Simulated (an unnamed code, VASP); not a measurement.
**One calculation of Ge, two programs**

File INCAR:

```
PREC     = Accurate       # precision mode
ENCUT    = 520            # plane-wave cutoff, eV
EDIFF    = 1E-6           # SCF threshold, eV
ISMEAR   = 0              # smearing method
SIGMA    = 0.15           # smearing width, eV
LREAL    = F              # projectors in reciprocal space
LASPH    = T              # aspherical terms in the spheres
NELM     = 60             # most SCF steps
ALGO     = Normal         # electronic algorithm
ISIF     = 2              # what is computed and relaxed
LWAVE    = F              # write WAVECAR
LCHARG   = F              # write CHGCAR
NBANDS   = 66             # bands
```

Contents of KPOINTS:

```
regular mesh
0
Gamma
  9 9 9
```

The input POSCAR:

```
Ge
1.0
    5.0753000000      2.9302258212      1.8431333333
   -5.0753000000      2.9302258212      1.8431333333
    0.0000000000     -5.8604516424      1.8431333333
Ge
8
Direct
    0.7160372198      0.7160372198      0.7160372198
    0.2839627802      0.2839627802      0.2839627802
    0.0289443365      0.7253625346      0.5322921793
    0.5322921793      0.0289443365      0.7253625346
    0.7253625346      0.5322921793      0.0289443365
    0.9710556635      0.2746374654      0.4677078207
    0.4677078207      0.9710556635      0.2746374654
    0.2746374654      0.4677078207      0.9710556635
```

Input for the unnamed code:

```yaml
crystal:
  lattice:
    - [5.0753, 2.9302258212, 1.8431333333]
    - [-5.0753, 2.9302258212, 1.8431333333]
    - [0.0, -5.8604516424, 1.8431333333]
  atoms:
    - { symbol: Ge, position: [0.7160372198, 0.7160372198, 0.7160372198] }
    - { symbol: Ge, position: [0.2839627802, 0.2839627802, 0.2839627802] }
    - { symbol: Ge, position: [0.0289443365, 0.7253625346, 0.5322921793] }
    - { symbol: Ge, position: [0.5322921793, 0.0289443365, 0.7253625346] }
    - { symbol: Ge, position: [0.7253625346, 0.5322921793, 0.0289443365] }
    - { symbol: Ge, position: [0.9710556635, 0.2746374654, 0.4677078207] }
    - { symbol: Ge, position: [0.4677078207, 0.9710556635, 0.2746374654] }
    - { symbol: Ge, position: [0.2746374654, 0.4677078207, 0.9710556635] }
basis:
  ecutwfc: 420
kpoints:
  mp_grid: { grid: [9, 9, 9] }
hamiltonian:
  xc: lda
  pseudopotentials: { kind: paw, paw: { folder: soft_1 } }
scf:
  occupations: { method: gaussian, width: 0.15 }
output:
  forces: true
  stress: true
  eigenvalues: true
```

Alike in both runs: task single point; functional LDA; k mesh 9 × 9 × 9; occupations gaussian, width 0.15 eV; no spin polarisation.

|  | VASP | unnamed code |
| --- | --- | --- |
| version | VASP 6.6.1 | unnamed code |
| potentials or method | VASP PAW LDA potentials, release 64 (Ge_d) | scalar-relativistic, plane waves, PAW |
| plane-wave cutoff (eV) | 520 | 420 |
| valence electrons in the cell | 112 | 112 |

```csv
,VASP,unnamed code,unnamed code less VASP
gap on the k mesh at the Fermi level (eV),none,none,-
pressure (GPa),-1.4,-1.4,+0.03
"traceless stress, the component that is largest in VASP (GPa)",7.71,7.66,-0.052
rms of the force components (eV/Å),0.385,0.381,-0.0048
```

The unnamed code warns that its potentials were made for another functional, while VASP's fit it. LDA's correlation is that of Perdew and Zunger in VASP and of Perdew and Wang (1992) in the unnamed code. Atom by atom the forces differ by 0.006 eV/Å (rms over components). A gap of «none» marks a metal or a gap that the smearing closes.

Run times:

- unnamed code: 6.8 s of wall time on 4 threads of an AMD EPYC 9R45 (Zen 5), started by `dft run input.yaml --threads 4 --pin off --max-ram 8192MiB --backend cpu --events-out ev --progress --plain --runs-dir out`.

Each run was timed once on a shared host, so it is rough. A run may also have computed things that aren't shown. The unnamed code was a development build. These times show the scale of the cost.
